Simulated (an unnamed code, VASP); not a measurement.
**Si5H3C: VASP beside the unnamed code**

```
Si C H
1.0
     3.86783    0.00000    0.00000
    -1.93391    3.34964    0.00000
     0.00000    0.00000   31.94175
Si C H
10 2 6
Direct
  0.00000 0.00000 0.29001
  0.66667 0.33333 0.31484
  0.66667 0.33333 0.38885
  0.33333 0.66667 0.41354
  0.33333 0.66667 0.48765
  0.00000 0.00000 0.51235
  0.00000 0.00000 0.58646
  0.66667 0.33333 0.61115
  0.66667 0.33333 0.68516
  0.33333 0.66667 0.70999
  0.33333 0.66667 0.77002
  0.00000 0.00000 0.22998
  0.61866 0.71419 0.78231
  0.28581 0.90447 0.78231
  0.09553 0.38134 0.78231
  0.71467 0.95248 0.21769
  0.04752 0.76220 0.21769
  0.23780 0.28533 0.21769
```

Alike in both runs: functional PBE; k mesh 9 × 9 × 1; occupations gaussian, width 0.03 eV; no spin polarisation.

The unnamed code relaxed the structure, and its values are those at the end. VASP's run is a single point on that final structure, the one shown.

```csv
,VASP,unnamed code
version,VASP 6.6.1,unnamed code
potentials or method,"VASP PAW PBE potentials, release 64 (Si, C, H)","scalar-relativistic, plane waves, PAW"
plane-wave cutoff (eV),520,420
valence electrons in the cell,54,54
```

```csv
,VASP,unnamed code,unnamed code less VASP
gap on the k mesh at the Fermi level (eV),0.89,0.89,-0.002
least direct gap on the mesh (eV),1.54,1.54,-0.004
rms of the force components (eV/Å),0.009,0.000,-0.0086
```

The functional is the same, so the differences come from potentials, cutoffs and numerics. The unnamed code's warnings: structure snapped to symmetry, xc potential rough in thin density.

How long it took:

|  | VASP | unnamed code |
| --- | --- | --- |
| wall time | not given | 203 s |
| run on | 1 core | 2 threads |
| processor | Intel Xeon 6975P-C (Granite Rapids) | Arm Neoverse N1 |
| launch command | `mpirun -np 1 vasp_std > vasp.out` | `dft run input.yaml --threads 2 --pin off --max-ram 5120MiB --backend cpu --events-out ev --progress --plain --runs-dir out` |

Each run was timed once on a host shared with other jobs, which can slow it. The unnamed code's time covers its whole relaxation, of 8 steps. The unnamed code was a development build.
